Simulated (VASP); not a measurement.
A run of VASP 6.6.1 is set up as follows.

Contents of POSCAR:

```
Ni
1.0
    0.0000000000      1.7905000000      1.7905000000
    1.7905000000      0.0000000000      1.7905000000
    3.5810000000      3.5810000000      0.0000000000
Ni
2
Direct
    0.0000000000      0.0000000000      0.0000000000
    0.0000000000      0.0000000000      0.5000000000
```

INCAR.step1

```
  PREC = Accurate
  ENCUT = 520
  ISMEAR = -1
  SIGMA = 0.05
  LREAL = F
  LASPH = T
  NELM = 60
  ISYM = 0
  NBANDS = 17
  GGA = PE
  ALGO = Normal
  EDIFF = 1E-4
  LWAVE = T
  LCHARG = F
```

INCAR.step2

```
  PREC = Accurate
  ENCUT = 520
  EDIFF = 1E-7
  ISMEAR = -1
  SIGMA = 0.05
  LREAL = F
  LASPH = T
  NELM = 60
  ALGO = Normal
  ISIF = 2
  LWAVE = F
  LCHARG = F
  METAGGA = R2SCAN
  LMIXTAU = T
  ISYM = 0
  NBANDS = 17
  ISTART = 1
```

The input KPOINTS:

```
Automatic mesh
0
Gamma
  13 13 7
```

Potentials or basis: VASP PAW PBE potentials, release 64 (Ni).

Launch:

```bash
$ cat potpaw_PBE.64/Ni/POTCAR > POTCAR
$ cp INCAR.step1 INCAR
$ mpirun -np 1 vasp_std > vasp.out
$ cp INCAR.step2 INCAR
$ mpirun -np 1 vasp_std > vasp.out
```

(1) Predict the band gap on the k mesh.

(2) Predict the pressure.

Results:

(1) zero (bands 10 and 11 overlap by 0.78 eV).

(2) -17.3 GPa.

Caveat: the cell stands under tension; the PAW data sets were made with another functional, which shifts forces and pressure a little; the run has no spin polarisation.

The r2SCAN single point behind this (2 atoms in its input) needed 19 min of wall time on one MPI rank of Intel Xeon Platinum 8259CL (Skylake/Cascade Lake). The host was shared with other jobs.
